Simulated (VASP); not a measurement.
# Rb (Pm-3m) in VASP: notebook

The runs below take Rb through electric field gradients, with PBE.

Program: VASP 6.6.1. These are calculated values, not measurements. Logs are shortened: lines on timing, memory, paths and dates and some standing lists are left out, and cuts for length are marked.

## Step 1: The cell of the first run

The structure is cubic, space group Pm-3m (No. 221). Conventional cell: a = 4.625 Å, b = 4.625 Å, c = 4.625 Å, α = 90.00°, β = 90.00°, γ = 90.00°.

This isn't the form of Rb at room conditions, which is bcc.

## Step 2: Electric field gradients, PBE

Input file INCAR:

```
SYSTEM = Rb
  PREC = Accurate
  ENCUT = 520
  EDIFF = 1E-8
  ISMEAR = -1
  SIGMA = 0.08
  LREAL = .False.
  LASPH = .True.
  NELM = 60
  ALGO = Normal
  ISIF = 2
  LWAVE = .False.
  LCHARG = .False.
  GGA = PE
  LEFG = .True.
  NBANDS = 10
```

Input file KPOINTS:

```
Automatic mesh
0
Gamma
  10 10 10
  0 0 0
```

Input file POSCAR:

```
Rb
1.0
    4.6246684157      0.0000000000      0.0000000000
    0.0000000000      4.6246684157      0.0000000000
    0.0000000000      0.0000000000      4.6246684157
Rb
1
Direct
    0.0000000000      0.0000000000      0.0000000000
```

Potentials or basis: VASP PAW PBE potentials, release 64 (Rb_sv).

Started as:

```bash
cat potpaw_PBE.64/Rb_sv/POTCAR > POTCAR
mpirun -np 1 vasp_std > vasp.out
```

OUTCAR:

```text
SYSTEM = Rb
   PREC = Accurate
   ENCUT = 520
   EDIFF = 1E-8
   ISMEAR = -1
   LREAL = .False.
   LASPH = .True.
   NELM = 60
   ISIF = 2
   GGA = PE

 ion  position               nearest neighbor table
   1  0.000  0.000  0.000-

  LATTYP: Found a simple cubic cell.
 ALAT       =     4.6246684157

  Lattice vectors:

 A1 = (   4.6246684157,   0.0000000000,   0.0000000000)
 A2 = (   0.0000000000,   4.6246684157,   0.0000000000)
 A3 = (   0.0000000000,   0.0000000000,   4.6246684157)

Analysis of symmetry for initial positions (statically):
=====================================================================
 Subroutine PRICEL returns:
 Original cell was already a primitive cell.

 Routine SETGRP: Setting up the symmetry group for a
 simple cubic supercell.

 Subroutine GETGRP returns: Found 48 space group operations
 (whereof 48 operations were pure point group operations)
 out of a pool of 48 trial point group operations.

The static configuration has the point symmetry O_h .

Analysis of symmetry for dynamics (positions and initial velocities):
=====================================================================
 Subroutine PRICEL returns:
 Original cell was already a primitive cell.

 Routine SETGRP: Setting up the symmetry group for a
 simple cubic supercell.

 Subroutine GETGRP returns: Found 48 space group operations
 (whereof 48 operations were pure point group operations)
 out of a pool of 48 trial point group operations.

The dynamic configuration has the point symmetry O_h .

 Subroutine INISYM returns: Found 48 space group operations
 (whereof 48 operations are pure point group operations),
 and found     1 'primitive' translations

----------------------------------------------------------------------------------------

                                     Primitive cell

  volume of cell :      98.9104

  direct lattice vectors                    reciprocal lattice vectors
     4.624668416  0.000000000  0.000000000     0.216231719  0.000000000  0.000000000
     0.000000000  4.624668416  0.000000000     0.000000000  0.216231719  0.000000000
     0.000000000  0.000000000  4.624668416     0.000000000  0.000000000  0.216231719

  length of vectors
     4.624668416  4.624668416  4.624668416     0.216231719  0.216231719  0.216231719

  position of ions in fractional coordinates (direct lattice)
     0.000000000  0.000000000  0.000000000

  ion indices of the primitive-cell ions
   primitive index   ion index
                 1           1

----------------------------------------------------------------------------------------

 KPOINTS: Automatic mesh

Automatic generation of k-mesh.
 Grid dimensions read from file:
 generate k-points for:   10   10   10

 Generating k-lattice:

  Cartesian coordinates                     Fractional coordinates (reciprocal lattice)
     0.021623172  0.000000000  0.000000000     0.100000000  0.000000000  0.000000000
     0.000000000  0.021623172  0.000000000     0.000000000  0.100000000  0.000000000
     0.000000000  0.000000000  0.021623172     0.000000000  0.000000000  0.100000000

  Length of vectors
     0.021623172  0.021623172  0.021623172

  Shift w.r.t. Gamma in fractional coordinates (k-lattice)
     0.000000000  0.000000000  0.000000000

 Subroutine IBZKPT returns following result:
 ===========================================

 Found     56 irreducible k-points:

 Following reciprocal coordinates:
            Coordinates               Weight
  0.000000  0.000000  0.000000      1.000000
  0.100000  0.000000  0.000000      6.000000
  0.200000  0.000000  0.000000      6.000000
  0.300000  0.000000  0.000000      6.000000
  0.400000  0.000000  0.000000      6.000000
  0.500000  0.000000  0.000000      3.000000
[... 16 lines left out ...]
  0.200000  0.100000  0.100000     24.000000
  0.300000  0.100000  0.100000     24.000000
 [... further k-points ...]
   k-points           NKPTS =     56   k-points in BZ     NKDIM =     56   number of bands    NBANDS=     10
   number of dos      NEDOS =    301   number of ions     NIONS =      1
   total plane-waves  NPLWV =  46656
   dimension x,y,z NGX =    36 NGY =   36 NGZ =   36
   dimension x,y,z NGXF=    72 NGYF=   72 NGZF=   72
   ions per type =               1
   NGX,Y,Z   is equivalent  to a cutoff of  12.94, 12.94, 12.94 a.u.
   NGXF,Y,Z  is equivalent  to a cutoff of  25.88, 25.88, 25.88 a.u.
 SYSTEM =  Rb
   PREC   = accura    normal or accurate (medium, high low for compatibility)
   ISTART =      0    job   : 0-new  1-cont  2-samecut
   ICHARG =      2    charge: 1-file 2-atom 10-const
   ISPIN  =      1    spin polarized calculation?
   LNONCOLLINEAR =      F non collinear calculations
   LSORBIT =      F    spin-orbit coupling
   LASPH  =      T    aspherical Exc in radial PAW
   ENCUT  =  520.0 eV  38.22 Ry    6.18 a.u.   8.60  8.60  8.60*2*pi/ulx,y,z
   NELM   =     60;   NELMIN=  2; NELMDL= -5     # of ELM steps
   EDIFF  = 0.1E-07   stopping-criterion for ELM
   LREAL  =      F    real-space projection
   EDIFFG = 0.1E-06   stopping-criterion for IOM
   NSW    =      0    number of steps for IOM
   IBRION =     -1    ionic relax: 0-MD 1-quasi-New 2-CG
   NFREE  =      0    steps in history (QN), initial steepest desc. (CG)
   ISIF   =      2    stress and relaxation
   ISYM   =      2    0-nonsym 1-usesym 2-fastsym
   POTIM  = 0.5000    time-step for ionic-motion
   TEBEG  =    0.0;   TEEND  =   0.0 temperature during run
   PSTRESS=    0.0 pullay stress
   NELECT =       9.0000    total number of electrons
   NUPDOWN=      -1.0000    fix difference up-down
   EMIN   =  10.00;   EMAX   =-10.00  energy-range for DOS
   EFERMI =   0.00;   METHOD = LEGACY
   ISMEAR =    -1;   SIGMA  =   0.08  broadening in eV -4-tet -1-fermi 0-gaus
   EFERMI_NEDOS =   21; number of points for ismear=-14 and -15
   IALGO  =     38    algorithm
   IMIX   =      4    mixing-type and parameters
     AMIX     =   0.40;   BMIX     =  1.00
     AMIX_MAG =   1.60;   BMIX_MAG =  1.00
  volume/ion in A,a.u.               =      98.91       667.48
  Fermi-wavevector in a.u.,A,eV,Ry     =   0.736334  1.391470  7.376920  0.542188
  Thomas-Fermi vector in A             =   1.829749
   LORBIT       =      0    0 simple, 1 ext, 2 COOP (PROOUT), +10 PAW based schemes
   GGA     = PE    functional components
   LHFCALC =     F    Hartree Fock is set to
   AEXX    =    0.0000 exact exchange contribution
   IVDW    =     0    specifies the selected vdW correction
   LEPSILON=     F    determine dielectric tensor
   LRPA    =     F    only Hartree local field effects (RPA)
 non-spin polarized calculation
  energy-cutoff  :      520.00
  volume of cell :       98.91
 maximum number of plane-waves:      2685
 NGX is ok and might be reduce to    36
   NGX = 17   NGY = 17   NGZ = 17

 number of electron       9.0000000 magnetization

 Free energy of the ion-electron system (eV)
  ---------------------------------------------------
  ext. energy  EPLUGINS =         0.00000000
  ---------------------------------------------------
  free energy    TOTEN  =        -0.85113845 eV

  energy without entropy =       -0.83312931  energy(sigma->0) =       -0.84213388

 E-fermi :  -0.1375     XC(G=0):  -5.2567

 val. band max:       -0.2073880561   @ k =   0.5000   0.1000   0.0000
 cond. band min:      -0.1348634278   @ k =   0.4000   0.2000   0.2000
 fundamental gap:      0.0725246283
 Fermi energy:        -0.1374956661

 k-point     1 :       0.0000    0.0000    0.0000
  band No.  band energies     occupation
      1     -29.2284      2.00000
      2     -13.2608      2.00000
      3     -13.2608      2.00000
      4     -13.2608      2.00000
      5      -2.0118      2.00000
      6       2.1830      0.00000
      7       2.1830      0.00000
      8       5.5220      0.00000
      9       5.5220      0.00000
     10       5.5225      0.00000

 k-point     2 :       0.1000    0.0000    0.0000
  band No.  band energies     occupation
      1     -29.2280      2.00000
      2     -13.2722      2.00000
      3     -13.2599      2.00000
      4     -13.2599      2.00000
      5      -1.9246      2.00000
      6       2.1338      0.00000
      7       2.2260      0.00000
      8       5.0541      0.00000
      9       5.0541      0.00000
     10       5.1467      0.00000

 k-point     3 :       0.2000    0.0000    0.0000
  band No.  band energies     occupation
      1     -29.2269      2.00000
      2     -13.3018      2.00000
      3     -13.2574      2.00000
      4     -13.2574      2.00000
      5      -1.6699      2.00000
      6       1.8853      0.00000
      7       2.3472      0.00000
      8       4.5894      0.00000
      9       4.5894      0.00000
     10       4.8362      0.00000

 k-point     4 :       0.3000    0.0000    0.0000
  band No.  band energies     occupation
      1     -29.2256      2.00000
      2     -13.3380      2.00000
      3     -13.2543      2.00000
      4     -13.2543      2.00000
      5      -1.2669      2.00000
      6       1.3507      0.00000
      7       2.5185      0.00000
      8       4.2286      0.00000
      9       4.2286      0.00000
     10       5.0488      0.00000
[... 222 lines left out ...]
 k-point    22 :       0.1000    0.1000    0.1000
  band No.  band energies     occupation
      1     -29.2271      2.00000
      2     -13.2713      2.00000
      3     -13.2697      2.00000
      4     -13.2697      2.00000
      5      -1.7515      2.00000
      6       2.1926      0.00000
      7       2.1926      0.00000
      8       4.1886      0.00000
      9       4.9586      0.00000
     10       4.9586      0.00000

 k-point    23 :       0.2000    0.1000    0.1000
  band No.  band energies     occupation
      1     -29.2261      2.00000
      2     -13.2996      2.00000
      3     -13.2681      2.00000
      4     -13.2671      2.00000
      5      -1.4997      2.00000
      6       1.9903      0.00000
      7       2.3151      0.00000
      8       3.8468      0.00000
      9       4.4257      0.00000
     10       5.0533      0.00000

 k-point    24 :       0.3000    0.1000    0.1000
  band No.  band energies     occupation
      1     -29.2248      2.00000
      2     -13.3355      2.00000
      3     -13.2648      2.00000
      4     -13.2639      2.00000
      5      -1.1011      1.99999
      6       1.4620      0.00000
      7       2.5000      0.00000
      8       3.8246      0.00000
      9       3.9765      0.00000
     10       5.1680      0.00000

 [... further k-points ...]

------------------------ aborting loop because EDIFF is reached ----------------------------------------

  FORCE on cell =-STRESS in cart. coord.  units (eV):
  Direction    XX          YY          ZZ          XY          YZ          ZX
  --------------------------------------------------------------------------------------
  -------------------------------------------------------------------------------------
  Total        0.0005089      0.0005089      0.0005089      0.0000000      0.0000000      0.0000000
  in kB        0.0082425      0.0082425      0.0082425      0.0000000      0.0000000      0.0000000
  external PRESSURE =       0.0082425 kB  Pullay stress =       0.0000000 kB

 VOLUME and BASIS-vectors are now :
 -----------------------------------------------------------------------------
  energy-cutoff  :      520.00
  volume of cell :       98.91
      direct lattice vectors                 reciprocal lattice vectors
     4.624668416  0.000000000  0.000000000     0.216231719  0.000000000  0.000000000
     0.000000000  4.624668416  0.000000000     0.000000000  0.216231719  0.000000000
     0.000000000  0.000000000  4.624668416     0.000000000  0.000000000  0.216231719

 POSITION                                       TOTAL-FORCE (eV/Angst)
 -----------------------------------------------------------------------------------
      0.00000      0.00000      0.00000         0.000000      0.000000      0.000000
 -----------------------------------------------------------------------------------
    total drift:                                0.000000      0.000000     -0.000000

  FREE ENERGIE OF THE ION-ELECTRON SYSTEM (eV)
  ---------------------------------------------------
  free  energy   TOTEN  =        -0.8511384513 eV

  energy  without entropy=       -0.8331293100  energy(sigma->0) =       -0.84213388

 Electric field gradients (V/A^2)
---------------------------------------------------------------------
 ion       V_xx      V_yy      V_zz      V_xy      V_xz      V_yz
---------------------------------------------------------------------
   1       0.000     0.000    -0.000     0.000    -0.000     0.000
---------------------------------------------------------------------

 Electric field gradients after diagonalization (V/A^2)
 (convention: |V_zz| > |V_xx| > |V_yy|)
----------------------------------------------------------------------
 ion       V_xx      V_yy      V_zz     asymmetry (V_yy - V_xx)/ V_zz
----------------------------------------------------------------------
   1       0.000     0.000    -0.000       0.047
----------------------------------------------------------------------

           NMR quadrupolar parameters

 Cq : quadrupolar parameter    Cq=e*Q*V_zz/h
 eta: asymmetry parameters     (V_yy - V_xx)/ V_zz
 Q  : nuclear electric quadrupole moment in mb (millibarn)
----------------------------------------------------------------------
 ion       Cq(MHz)       eta       Q (mb)
----------------------------------------------------------------------
   1      -0.000       0.047       1.000
----------------------------------------------------------------------
```

Wall time 59 s (1 thread of Intel Xeon 8259CL, shared host); peak memory 0.22 GiB.

Results:

```yaml
Free_energy: -0.8511 eV
Pressure: 0.0 GPa
Band_gap_on_the_k_mesh: zero (an odd number of electrons rules out a gap without spin polarisation)
Largest_electric_field_gradient_by_atom: under 0.05 V/Å² on every atom
```

Levels at points of the mesh, in eV from the Fermi level:
```csv
k point,band 2,band 3,band 4,band 5,band 6,band 7
"(0.00, 0.00, 0.00)",-13.12,-13.12,-13.12,-1.87,2.32,2.32
"(0.50, 0.00, 0.00)",-13.24,-13.11,-13.11,-0.17,0.31,2.89
"(0.50, 0.50, 0.00)",-13.23,-13.23,-13.10,0.83,1.64,2.07
"(0.50, 0.50, 0.50)",-13.21,-13.21,-13.21,1.82,1.82,1.82
```

## Step 3: Electric field gradients, PBE (100.89 Å³/atom)

This run uses another cell than the first one, of 100.89 Å³/atom.

Input file INCAR:

```
PREC = Accurate ; ENCUT = 520
EDIFF = 1E-8 ; ISMEAR = -1
SIGMA = 0.08 ; LREAL = False
LASPH = True ; NELM = 100
ALGO = Normal ; ISIF = 2
LWAVE = False ; LCHARG = False
GGA = PE ; LEFG = True
NBANDS = 10
```

Input file KPOINTS:

```
Automatic mesh
0
Gamma
  10 10 10
```

Input file POSCAR:

```
Rb
1.0
    4.6552962514      0.0000000000      0.0000000000
    0.0000000000      4.6552962514      0.0000000000
    0.0000000000      0.0000000000      4.6552962514
Rb
1
Direct
    0.0000000000      0.0000000000      0.0000000000
```

Potentials or basis: VASP PAW PBE potentials, release 64 (Rb_sv).

Started as:

```bash
cat potpaw_PBE.64/Rb_sv/POTCAR > POTCAR
mpirun -np 1 vasp_std > vasp.out
```

OUTCAR:

```text
PREC = Accurate
   ENCUT = 520
   EDIFF = 1E-8
   ISMEAR = -1
   LREAL = False
   LASPH = True
   NELM = 100
   ISIF = 2
   GGA = PE

 ion  position               nearest neighbor table
   1  0.000  0.000  0.000-

  LATTYP: Found a simple cubic cell.
 ALAT       =     4.6552962514

  Lattice vectors:

 A1 = (   4.6552962514,   0.0000000000,   0.0000000000)
 A2 = (   0.0000000000,   4.6552962514,   0.0000000000)
 A3 = (   0.0000000000,   0.0000000000,   4.6552962514)

Analysis of symmetry for initial positions (statically):
=====================================================================
 Subroutine PRICEL returns:
 Original cell was already a primitive cell.

 Routine SETGRP: Setting up the symmetry group for a
 simple cubic supercell.

[... 492 lines left out ...]
  in kB       -0.3987524     -0.3987524     -0.3987524      0.0000000      0.0000000     -0.0000000
  external PRESSURE =      -0.3987524 kB  Pullay stress =       0.0000000 kB

 VOLUME and BASIS-vectors are now :
 -----------------------------------------------------------------------------
  energy-cutoff  :      520.00
  volume of cell :      100.89
      direct lattice vectors                 reciprocal lattice vectors
     4.655296251  0.000000000  0.000000000     0.214809100  0.000000000  0.000000000
     0.000000000  4.655296251  0.000000000     0.000000000  0.214809100  0.000000000
     0.000000000  0.000000000  4.655296251     0.000000000  0.000000000  0.214809100

 POSITION                                       TOTAL-FORCE (eV/Angst)
 -----------------------------------------------------------------------------------
      0.00000      0.00000      0.00000         0.000000      0.000000      0.000000
 -----------------------------------------------------------------------------------
    total drift:                                0.000000      0.000000     -0.000000

  FREE ENERGIE OF THE ION-ELECTRON SYSTEM (eV)
  ---------------------------------------------------
  free  energy   TOTEN  =        -0.8509139768 eV

  energy  without entropy=       -0.8327669130  energy(sigma->0) =       -0.84184044

 Electric field gradients (V/A^2)
---------------------------------------------------------------------
 ion       V_xx      V_yy      V_zz      V_xy      V_xz      V_yz
---------------------------------------------------------------------
   1      -0.000    -0.000    -0.000    -0.000    -0.000    -0.000
---------------------------------------------------------------------

 Electric field gradients after diagonalization (V/A^2)
 (convention: |V_zz| > |V_xx| > |V_yy|)
----------------------------------------------------------------------
 ion       V_xx      V_yy      V_zz     asymmetry (V_yy - V_xx)/ V_zz
----------------------------------------------------------------------
   1      -0.000    -0.000    -0.000      -0.243
----------------------------------------------------------------------

           NMR quadrupolar parameters

 Cq : quadrupolar parameter    Cq=e*Q*V_zz/h
 eta: asymmetry parameters     (V_yy - V_xx)/ V_zz
 Q  : nuclear electric quadrupole moment in mb (millibarn)
----------------------------------------------------------------------
 ion       Cq(MHz)       eta       Q (mb)
----------------------------------------------------------------------
   1      -0.000      -0.243       1.000
----------------------------------------------------------------------
```

OSZICAR:

```text
N       E                     dE             d eps       ncg     rms          rms(c)
DAV:   1     0.465664487917E+02    0.46566E+02   -0.32516E+03  1120   0.653E+02
DAV:   2     0.241544832633E+01   -0.44151E+02   -0.42020E+02  1258   0.125E+02
DAV:   3    -0.686809063366E+00   -0.31023E+01   -0.30944E+01  1428   0.345E+01
DAV:   4    -0.847740214084E+00   -0.16093E+00   -0.15996E+00  1612   0.682E+00
DAV:   5    -0.851155443495E+00   -0.34152E-02   -0.34148E-02  1506   0.913E-01    0.101E+00
DAV:   6    -0.850794987434E+00    0.36046E-03   -0.23327E-03  1662   0.264E-01    0.613E-01
DAV:   7    -0.850825712598E+00   -0.30725E-04   -0.33078E-03  1620   0.315E-01    0.529E-02
DAV:   8    -0.850897901660E+00   -0.72189E-04   -0.14394E-04  1436   0.887E-02    0.315E-02
DAV:   9    -0.850914646606E+00   -0.16745E-04   -0.20545E-05  1528   0.339E-02    0.799E-03
DAV:  10    -0.850913750680E+00    0.89593E-06   -0.90992E-06  1648   0.169E-02    0.107E-03
DAV:  11    -0.850913947071E+00   -0.19639E-06   -0.50433E-07  1410   0.422E-03    0.653E-04
DAV:  12    -0.850913971342E+00   -0.24271E-07   -0.72725E-08  1290   0.118E-03    0.288E-04
DAV:  13    -0.850913976761E+00   -0.54191E-08   -0.18625E-09   848   0.276E-04
   1 F= -.85091398E+00 E0= -.84184044E+00  d E =-.181471E-01
```

stdout:

```text
POSCAR found type information on POSCAR Rb
 POSCAR found :  1 types and       1 ions
 scaLAPACK will be used
 LDA part: xc-table for (Slater+PW92), standard interpolation
 POSCAR, INCAR and KPOINTS ok, starting setup
 FFT: planning ... GRIDC
 FFT: planning ... GRID_SOFT
 FFT: planning ... GRID
 WAVECAR not read
 entering main loop
ion   1
```

Run time: 58 s. Hardware: 1 thread of Intel Xeon 8259CL, shared host; peak memory 0.23 GiB.

Results:

```yaml
Free_energy: -0.8509 eV
Pressure: 0.0 GPa
Band_gap_on_the_k_mesh: zero (an odd number of electrons rules out a gap without spin polarisation)
Largest_electric_field_gradient_by_atom: under 0.05 V/Å² on every atom
```

(Part 1 of 2 ends here.)

The gap in the log of VASP goes by the Fermi energy; the results here count the filled bands.